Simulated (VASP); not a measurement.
# BP (F-43m) in VASP: notebook

The runs below take BP through single point, with PBE, PBE-based screened hybrid with 35 % exact exchange.

Program: VASP 6.6.1. These are calculated values, not measurements. Logs are shortened: lines on timing, memory, paths and dates and some standing lists are left out, and cuts for length are marked.

## 1. The cell of the first run

It takes space group F-43m (No. 216, cubic). Conventional cell: a = 4.537 Å, b = 4.537 Å, c = 4.537 Å, α = 90.00°, β = 90.00°, γ = 90.00°. Within 2.6 Å of B (site symmetry -43m) lie 4 P at 1.96 Å. Within 2.6 Å of P (site symmetry -43m) lie 4 B at 1.96 Å.

## 2. Single point, PBE

INCAR reads:

```
SYSTEM = BP
PREC = Accurate
ENCUT = 500
EDIFF = 1E-6
ISMEAR = -1
SIGMA = 0.001
LREAL = .False.
LASPH = .True.
NELM = 120
ALGO = Normal
ISIF = 2
LWAVE = .False.
LCHARG = .False.
GGA = PE
NBANDS = 11
GGA_COMPAT = .False.
```

KPOINTS reads:

```
regular mesh
0
Gamma
  6 6 6
  0 0 0
```

POSCAR reads:

```
BP
1.0
    0.0000000000      2.2683155501      2.2683155501
    2.2683155501      0.0000000000      2.2683155501
    2.2683155501      2.2683155501      0.0000000000
B P
1 1
Direct
    0.0000000000      0.0000000000      0.0000000000
    0.2500000000      0.2500000000      0.2500000000
```

Potentials or basis: VASP PAW PBE potentials, release 64 (B, P).

On the command line:

```bash
cat potpaw_PBE.64/B/POTCAR potpaw_PBE.64/P/POTCAR > POTCAR
mpirun -np 1 vasp_std > vasp.out
```

OUTCAR:

```text
SYSTEM = BP
   PREC = Accurate
   ENCUT = 500
   EDIFF = 1E-6
   ISMEAR = -1
   LREAL = .False.
   LASPH = .True.
   NELM = 120
   ISIF = 2
   GGA = PE

 ion  position               nearest neighbor table
   1  0.000  0.000  0.000-   2 1.96   2 1.96   2 1.96   2 1.96
   2  0.250  0.250  0.250-   1 1.96   1 1.96   1 1.96   1 1.96

  LATTYP: Found a face centered cubic cell.
 ALAT       =     4.5366311002

  Lattice vectors:

 A1 = (   0.0000000000,   2.2683155501,   2.2683155501)
 A2 = (   2.2683155501,   0.0000000000,   2.2683155501)
 A3 = (   2.2683155501,   2.2683155501,   0.0000000000)

Analysis of symmetry for initial positions (statically):
=====================================================================
 Subroutine PRICEL returns:
 Original cell was already a primitive cell.

 Routine SETGRP: Setting up the symmetry group for a
 face centered cubic supercell.

 Subroutine GETGRP returns: Found 24 space group operations
 (whereof 24 operations were pure point group operations)
 out of a pool of 48 trial point group operations.

The static configuration has the point symmetry T_d .

Analysis of symmetry for dynamics (positions and initial velocities):
=====================================================================
 Subroutine PRICEL returns:
 Original cell was already a primitive cell.

 Routine SETGRP: Setting up the symmetry group for a
 face centered cubic supercell.

 Subroutine GETGRP returns: Found 24 space group operations
 (whereof 24 operations were pure point group operations)
 out of a pool of 48 trial point group operations.

The dynamic configuration has the point symmetry T_d .

 Subroutine INISYM returns: Found 24 space group operations
 (whereof 24 operations are pure point group operations),
 and found     1 'primitive' translations

----------------------------------------------------------------------------------------

                                     Primitive cell

  volume of cell :      23.3421

  direct lattice vectors                    reciprocal lattice vectors
     0.000000000  2.268315550  2.268315550    -0.220427885  0.220427885  0.220427885
     2.268315550  0.000000000  2.268315550     0.220427885 -0.220427885  0.220427885
     2.268315550  2.268315550  0.000000000     0.220427885  0.220427885 -0.220427885

  length of vectors
     3.207882615  3.207882615  3.207882615     0.381792297  0.381792297  0.381792297

  position of ions in fractional coordinates (direct lattice)
     0.000000000  0.000000000  0.000000000
     0.250000000  0.250000000  0.250000000

  ion indices of the primitive-cell ions
   primitive index   ion index
                 1           1
                 2           2

----------------------------------------------------------------------------------------

 KPOINTS: regular mesh

Automatic generation of k-mesh.
 Grid dimensions read from file:
 generate k-points for:    6    6    6

 Generating k-lattice:

  Cartesian coordinates                     Fractional coordinates (reciprocal lattice)
    -0.036737981  0.036737981  0.036737981     0.166666667  0.000000000  0.000000000
     0.036737981 -0.036737981  0.036737981     0.000000000  0.166666667  0.000000000
     0.036737981  0.036737981 -0.036737981     0.000000000  0.000000000  0.166666667

  Length of vectors
     0.063632049  0.063632049  0.063632049

  Shift w.r.t. Gamma in fractional coordinates (k-lattice)
     0.000000000  0.000000000  0.000000000

 Subroutine IBZKPT returns following result:
 ===========================================

 Found     16 irreducible k-points:

 Following reciprocal coordinates:
            Coordinates               Weight
  0.000000  0.000000  0.000000      1.000000
  0.166667  0.000000  0.000000      8.000000
  0.333333  0.000000  0.000000      8.000000
  0.500000  0.000000  0.000000      4.000000
  0.166667  0.166667  0.000000      6.000000
  0.333333  0.166667  0.000000     24.000000
[... 8 lines left out ...]
 -0.333333  0.333333  0.166667     24.000000
 -0.333333  0.500000  0.166667     12.000000
   k-points           NKPTS =     16   k-points in BZ     NKDIM =     16   number of bands    NBANDS=     11
   number of dos      NEDOS =    301   number of ions     NIONS =      2
   total plane-waves  NPLWV =  13824
   dimension x,y,z NGX =    24 NGY =   24 NGZ =   24
   dimension x,y,z NGXF=    48 NGYF=   48 NGZF=   48
   ions per type =               1   1
   NGX,Y,Z   is equivalent  to a cutoff of  12.44, 12.44, 12.44 a.u.
   NGXF,Y,Z  is equivalent  to a cutoff of  24.88, 24.88, 24.88 a.u.
 SYSTEM =  BP
   PREC   = accura    normal or accurate (medium, high low for compatibility)
   ISTART =      0    job   : 0-new  1-cont  2-samecut
   ICHARG =      2    charge: 1-file 2-atom 10-const
   ISPIN  =      1    spin polarized calculation?
   LNONCOLLINEAR =      F non collinear calculations
   LSORBIT =      F    spin-orbit coupling
   LASPH  =      T    aspherical Exc in radial PAW
   ENCUT  =  500.0 eV  36.75 Ry    6.06 a.u.   5.85  5.85  5.85*2*pi/ulx,y,z
   NELM   =    120;   NELMIN=  2; NELMDL= -5     # of ELM steps
   EDIFF  = 0.1E-05   stopping-criterion for ELM
   LREAL  =      F    real-space projection
   EDIFFG = 0.1E-04   stopping-criterion for IOM
   NSW    =      0    number of steps for IOM
   IBRION =     -1    ionic relax: 0-MD 1-quasi-New 2-CG
   NFREE  =      0    steps in history (QN), initial steepest desc. (CG)
   ISIF   =      2    stress and relaxation
   ISYM   =      2    0-nonsym 1-usesym 2-fastsym
   POTIM  = 0.5000    time-step for ionic-motion
   TEBEG  =    0.0;   TEEND  =   0.0 temperature during run
   PSTRESS=    0.0 pullay stress
   NELECT =       8.0000    total number of electrons
   NUPDOWN=      -1.0000    fix difference up-down
   EMIN   =  10.00;   EMAX   =-10.00  energy-range for DOS
   EFERMI =   0.00;   METHOD = LEGACY
   ISMEAR =    -1;   SIGMA  =   0.00  broadening in eV -4-tet -1-fermi 0-gaus
   EFERMI_NEDOS =   21; number of points for ismear=-14 and -15
   IALGO  =     38    algorithm
   IMIX   =      4    mixing-type and parameters
     AMIX     =   0.40;   BMIX     =  1.00
     AMIX_MAG =   1.60;   BMIX_MAG =  1.00
  volume/ion in A,a.u.               =      11.67        78.76
  Fermi-wavevector in a.u.,A,eV,Ry     =   1.145666  2.164995 17.858335  1.312551
  Thomas-Fermi vector in A             =   2.282353
   LORBIT       =      0    0 simple, 1 ext, 2 COOP (PROOUT), +10 PAW based schemes
   GGA     = PE    functional components
   LHFCALC =     F    Hartree Fock is set to
   AEXX    =    0.0000 exact exchange contribution
   IVDW    =     0    specifies the selected vdW correction
   LEPSILON=     F    determine dielectric tensor
   LRPA    =     F    only Hartree local field effects (RPA)
 non-spin polarized calculation
  energy-cutoff  :      500.00
  volume of cell :       23.34
 maximum number of plane-waves:       609
   NGX = 11   NGY = 11   NGZ = 11

 number of electron       8.0000000 magnetization

 Free energy of the ion-electron system (eV)
  ---------------------------------------------------
  ext. energy  EPLUGINS =         0.00000000
  ---------------------------------------------------
  free energy    TOTEN  =       -12.91287701 eV

  energy without entropy =      -12.91287701  energy(sigma->0) =      -12.91287701

 E-fermi :   7.4823     XC(G=0): -10.9082

 val. band max:        7.4497447445   @ k =   0.0000   0.0000   0.0000
 cond. band min:       8.7770074840   @ k =   0.5000   0.5000   0.0000
 fundamental gap:      1.3272627394
 Fermi energy:         7.4823081416

 k-point     1 :       0.0000    0.0000    0.0000
  band No.  band energies     occupation
      1      -8.0209      2.00000
      2       7.4497      2.00000
      3       7.4497      2.00000
      4       7.4497      2.00000
      5      10.8490      0.00000
      6      10.8490      0.00000
      7      10.8490      0.00000
      8      14.8380      0.00000
      9      18.9670      0.00000
     10      19.5771      0.00000
     11      19.5771      0.00000

 k-point     2 :       0.1667    0.0000    0.0000
  band No.  band energies     occupation
      1      -7.5227      2.00000
      2       4.6105      2.00000
      3       6.7838      2.00000
      4       6.7838      2.00000
      5      11.4727      0.00000
      6      11.7554      0.00000
      7      11.7554      0.00000
      8      16.1223      0.00000
      9      18.3892      0.00000
     10      18.3892      0.00000
     11      20.2077      0.00000

 k-point     3 :       0.3333    0.0000    0.0000
  band No.  band energies     occupation
      1      -6.1043      2.00000
      2       0.7128      2.00000
      3       5.9799      2.00000
      4       5.9799      2.00000
      5      11.3519      0.00000
      6      12.3068      0.00000
      7      12.3068      0.00000
      8      17.5614      0.00000
      9      19.3414      0.00000
     10      19.3414      0.00000
     11      20.8858      0.00000

 k-point     4 :       0.5000    0.0000    0.0000
  band No.  band energies     occupation
      1      -4.6932      2.00000
      2      -1.5922      2.00000
      3       5.6904      2.00000
      4       5.6904      2.00000
      5      11.2355      0.00000
      6      12.1608      0.00000
      7      12.1608      0.00000
      8      17.5776      0.00000
      9      22.0788      0.00000
     10      22.0788      0.00000
     11      22.2876      0.00000
[... 127 lines left out ...]
 k-point    14 :       0.5000    0.3333    0.1667
  band No.  band energies     occupation
      1      -4.8804      2.00000
      2       0.9197      2.00000
      3       2.4381      2.00000
      4       4.1818      2.00000
      5      11.4564      0.00000
      6      12.9895      0.00000
      7      13.9262      0.00000
      8      16.9716      0.00000
      9      20.1723      0.00000
     10      21.0216      0.00000
     11      25.1674      0.00000

 k-point    15 :      -0.3333    0.3333    0.1667
  band No.  band energies     occupation
      1      -3.5757      2.00000
      2      -0.6730      2.00000
      3       1.9432      2.00000
      4       3.4696      2.00000
      5      11.9618      0.00000
      6      13.1572      0.00000
      7      16.0623      0.00000
      8      16.6207      0.00000
      9      17.9455      0.00000
     10      22.2851      0.00000
     11      25.0113      0.00000

 k-point    16 :      -0.3333    0.5000    0.1667
  band No.  band energies     occupation
      1      -2.9613      2.00000
      2      -0.7792      2.00000
      3       2.1428      2.00000
      4       2.2664      2.00000
      5      11.2803      0.00000
      6      11.8994      0.00000
      7      16.5808      0.00000
      8      17.2357      0.00000
      9      20.3987      0.00000
     10      23.6541      0.00000
     11      23.9375      0.00000

------------------------ aborting loop because EDIFF is reached ----------------------------------------

  FORCE on cell =-STRESS in cart. coord.  units (eV):
  Direction    XX          YY          ZZ          XY          YZ          ZX
  --------------------------------------------------------------------------------------
  -------------------------------------------------------------------------------------
  Total        0.1729593      0.1729593      0.1729593      0.0000000      0.0000000      0.0000000
  in kB       11.8717348     11.8717348     11.8717348      0.0000000      0.0000000      0.0000000
  external PRESSURE =      11.8717348 kB  Pullay stress =       0.0000000 kB

 VOLUME and BASIS-vectors are now :
 -----------------------------------------------------------------------------
  energy-cutoff  :      500.00
  volume of cell :       23.34
      direct lattice vectors                 reciprocal lattice vectors
     0.000000000  2.268315550  2.268315550    -0.220427885  0.220427885  0.220427885
     2.268315550  0.000000000  2.268315550     0.220427885 -0.220427885  0.220427885
     2.268315550  2.268315550  0.000000000     0.220427885  0.220427885 -0.220427885

 POSITION                                       TOTAL-FORCE (eV/Angst)
 -----------------------------------------------------------------------------------
      0.00000      0.00000      0.00000        -0.000000      0.000000     -0.000000
      1.13416      1.13416      1.13416         0.000000     -0.000000      0.000000
 -----------------------------------------------------------------------------------
    total drift:                                0.000000      0.000000      0.000000

  FREE ENERGIE OF THE ION-ELECTRON SYSTEM (eV)
  ---------------------------------------------------
  free  energy   TOTEN  =       -12.9128770144 eV

  energy  without entropy=      -12.9128770144  energy(sigma->0) =      -12.91287701
```

Run time: 3 s. Hardware: 1 thread of Intel Xeon 8481C, shared host; peak memory 0.13 GiB.

Results:

| Property | Result |
| --- | --- |
| Free energy | -12.9129 eV |
| Pressure | 1.2 GPa |
| Band gap on the k mesh | 1.33 eV (least direct gap 3.40 eV) |

A k mesh can miss the band edges.

## 3. Single point, PBE

INCAR reads:

```
SYSTEM = BP
PREC = Accurate
ENCUT = 500
EDIFF = 1E-6
ISMEAR = 0
SIGMA = 0.01
LREAL = .FALSE.
LASPH = .TRUE.
NELM = 120
ALGO = Normal
ISIF = 2
LWAVE = .FALSE.
LCHARG = .FALSE.
GGA = PE
NBANDS = 11
GGA_COMPAT = .FALSE.
```

KPOINTS reads:

```
Automatic mesh
0
G
  4 4 4
  0 0 0
```

POSCAR is that of step 2.

Potentials or basis: VASP PAW PBE potentials, release 64 (B, P).

On the command line:

```bash
cat potpaw_PBE.64/B/POTCAR potpaw_PBE.64/P/POTCAR > POTCAR
mpirun -np 1 vasp_std > vasp.out
```

Wall time 2.2 s (1 thread of Intel Xeon 8481C, shared host); peak memory 0.13 GiB.

The run converged. Its results:

```yaml
Free_energy: -12.7583 eV
Pressure: 2.2 GPa
Band_gap_on_the_k_mesh: 1.31 eV (least direct gap 3.38 eV)
```

Levels at points of the mesh, in eV from the valence-band top:
```tsv
k point	band 1	band 2	band 3	band 4	band 5	band 6	band 7	band 8
(0.00, 0.00, 0.00)	-15.48	0.00	0.00	0.00	3.38	3.38	3.38	7.39
(0.50, 0.00, 0.00)	-12.15	-9.05	-1.76	-1.76	3.78	4.69	4.69	10.12
(0.50, 0.50, 0.00)	-10.62	-8.60	-4.13	-4.13	1.31	1.64	12.13	12.13
```

Caveat: the k points lie up to 0.60 Å⁻¹ apart. As with any semilocal functional, this PBE gap is likely too small.

## 4. Single point, PBE-based screened hybrid with 35 % exact exchange

POSCAR is that of step 3.

INCAR.step1 reads:

```
SYSTEM = BP
  PREC = Accurate
  ENCUT = 420
  EDIFF = 1E-5
  ISMEAR = 0
  SIGMA = 0.01
  LREAL = .False.
  LASPH = .True.
  NELM = 120
  ALGO = Normal
  ISIF = 2
  LWAVE = .True.
  LCHARG = .False.
  GGA = PE
  NBANDS = 11
  GGA_COMPAT = .False.
```

INCAR.step2 reads:

```
SYSTEM = BP
  PREC = Accurate
  ENCUT = 420
  EDIFF = 1E-6
  ISMEAR = 0
  SIGMA = 0.01
  LREAL = .False.
  LASPH = .True.
  NELM = 120
  ALGO = Normal
  ISIF = 2
  LWAVE = .False.
  LCHARG = .False.
  GGA = PE
  LHFCALC = .True.
  AEXX = 0.35
  HFSCREEN = 0.5
  PRECFOCK = Normal
  ISTART = 1
  NBANDS = 11
  GGA_COMPAT = .False.
```

KPOINTS reads:

```
regular mesh
0
Gamma
  4 4 4
  0 0 0
```

On the command line:

```bash
cat potpaw_PBE.64/B/POTCAR potpaw_PBE.64/P/POTCAR > POTCAR
cp INCAR.step1 INCAR
mpirun -np 1 vasp_std > vasp.out
cp INCAR.step2 INCAR
mpirun -np 1 vasp_std > vasp.out
```

Wall time 40 s (1 thread of Intel Xeon 8481C, shared host); peak memory 0.23 GiB.

It converged, with:

```yaml
Free_energy: -14.1384 eV
Pressure: -0.7 GPa
Band_gap_on_the_k_mesh: 1.76 eV (least direct gap 4.08 eV)
```

Levels at points of the mesh, in eV from the valence-band top:
```csv
k point,band 2,band 3,band 4,band 5,band 6,band 7
"(0.00, 0.00, 0.00)",0.00,0.00,0.00,4.08,4.08,4.08
"(0.50, 0.00, 0.00)",-9.86,-1.90,-1.90,4.44,5.43,5.43
"(0.50, 0.50, 0.00)",-9.49,-4.46,-4.46,1.76,2.12,13.56
```

Caveat: the k points lie up to 0.60 Å⁻¹ apart; the PAW data sets were made with another functional, which shifts forces and pressure a little. A k mesh can miss the band edges.

## 5. Summary

| level | k mesh | cutoff (eV) | smearing | grid for exact exchange (PRECFOCK) | share of exact exchange | screening parameter | gap on the mesh (eV) | pressure (GPa) |
| --- | --- | --- | --- | --- | --- | --- | --- | --- |
| PBE | 6 × 6 × 6 | 500 | fermi-dirac 0.001 eV | - | - | - | 1.33 | 1.2 |
| PBE | 4 × 4 × 4 | 500 | gaussian 0.01 eV | - | - | - | 1.31 | 2.2 |
| PBE-based screened hybrid with 35 % exact exchange | 4 × 4 × 4 | 420 | gaussian 0.01 eV | Normal | 0.35 | 0.5 1/Å | 1.76 | -0.7 |

Alike in all rows: task single point; potentials or basis VASP PAW PBE potentials, release 64 (B, P); no spin polarisation; cell as given.

Caveats: some runs use coarse meshes; the PAW data sets were made with another functional, which shifts forces and pressure a little (at least some runs).

Absolute energies hang on the potentials; compare differences alone.
